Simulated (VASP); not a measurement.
Here is a VASP 6.6.1 calculation.

The input POSCAR:

```
SnO2
1.0
    0.0000000000      2.5334669704      2.5334669704
    2.4478357868      0.0000000000      2.5334669704
    2.4478357868      2.5334669704      0.0000000000
Sn O
1 2
Direct
    0.0000000000      0.0000000000      0.0000000000
    0.2500000000      0.2500000000      0.2500000000
    0.7500000000      0.7500000000      0.7500000000
```

INCAR.step1

```
PREC = Accurate ; ENCUT = 520
EDIFF = 1E-5 ; ISMEAR = 0
SIGMA = 0.01 ; LREAL = False
LASPH = True ; NELM = 100
ALGO = Normal ; ISIF = 2
LWAVE = True ; NBANDS = 20
GGA = PE ; KPAR = 2
```

INCAR.step2

```
PREC = Accurate ; ENCUT = 520
EDIFF = 1E-6 ; ISMEAR = 0
SIGMA = 0.01 ; LREAL = False
LASPH = True ; NELM = 100
ALGO = Normal ; ISIF = 2
LWAVE = False ; LCHARG = True
GGA = PE ; LHFCALC = True
HFSCREEN = 0.2079 ; PRECFOCK = Normal
LVHAR = True ; NBANDS = 20
ISTART = 1 ; KPAR = 2
```

KPOINTS

```
regular mesh
0
Gamma
  6 6 6
```

Potentials or basis: VASP PAW PBE potentials, release 64 (Sn_d, O).

Run with:

```bash
$ cat potpaw_PBE.64/Sn_d/POTCAR potpaw_PBE.64/O/POTCAR > POTCAR
$ cp INCAR.step1 INCAR
$ mpirun -np 2 vasp_std > vasp.out
$ cp INCAR.step2 INCAR
$ mpirun -np 2 vasp_std > vasp.out
```

Q: Predict the band gap on the k mesh.

A: 1.89 eV (least direct gap 3.18 eV).

Q: Estimate the pressure.

A: 6.8 GPa.

Stress tensor (GPa, compression positive):
```
18.89  0.00  0.00
 0.00  0.83  0.00
 0.00  0.00  0.83
```

Caveat: the cell differs from its parent crystal (uniaxial x strain -3.4%); the stress differs along the axes, from 1 to 19 GPa; the structure was generated, so it needn't be the stable form of SnO2; the PAW data sets were made with another functional, which shifts forces and pressure a little; spin-orbit coupling is left out, which moves the levels of the heavy elements. A k mesh can miss the band edges.

Cost: the HSE06 single point behind this (3 atoms in its input) took 23 min of wall time on 2 MPI ranks of Intel Xeon 6975P-C (Granite Rapids). The host was shared with other jobs.
